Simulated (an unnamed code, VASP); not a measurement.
**One calculation of GaSb, two programs**

```
CELL_PARAMETERS angstrom
0.00000 2.72161 2.72161
2.72161 0.00000 2.72161
2.72161 2.72161 0.00000
ATOMIC_POSITIONS crystal
Ga 0.00000 0.00000 0.00000
Sb 0.50000 0.50000 0.50000
```

Alike in both runs: task relaxation of cell and atoms; functional r2SCAN; k mesh 12 × 12 × 12; occupations fermi-dirac, width 0.05 eV; no spin polarisation.

```csv
,VASP,unnamed code
version,VASP 6.6.1,unnamed code
potentials or method,"VASP PAW PBE potentials, release 64 (Ga_d, Sb)","PAW with the unnamed code's default frozen-core files, scalar-relativistic"
plane-wave cutoff (eV),600,500
valence electrons in the cell,18,28
```

VASP gave:

| Property | Result |
| --- | --- |
| relaxed volume (Å³/atom) | 23.64 |
| relaxed cell length with the largest relative difference (Å) | 4.059 |

**Question.** Which values does the unnamed code return?

**Answer.** Relaxed volume (Å³/atom): 23.62; relaxed cell length with the largest relative difference (Å): 4.058.

VASP's potentials were made for PBE, not for r2SCAN. VASP's potentials hold 18 valence electrons a cell and the unnamed code's 28, so a difference there can come from the potentials and not from the codes.

Spin-orbit coupling is off throughout. Noted on VASP's run: the volume moved by over 15 %.

Cost of the runs:

- unnamed code: 14 s of wall time on 1 thread of an Intel Xeon 6975P-C (Granite Rapids), started by `dft run input.yaml --threads 1 --pin off --max-ram 2048MiB --backend cpu --events-out ev --progress --plain --runs-dir out`.

Each run was timed once on a shared host, so it is rough. The unnamed code's time covers its whole relaxation, of 5 steps. The unnamed code was a development build. These times show the scale of the cost.
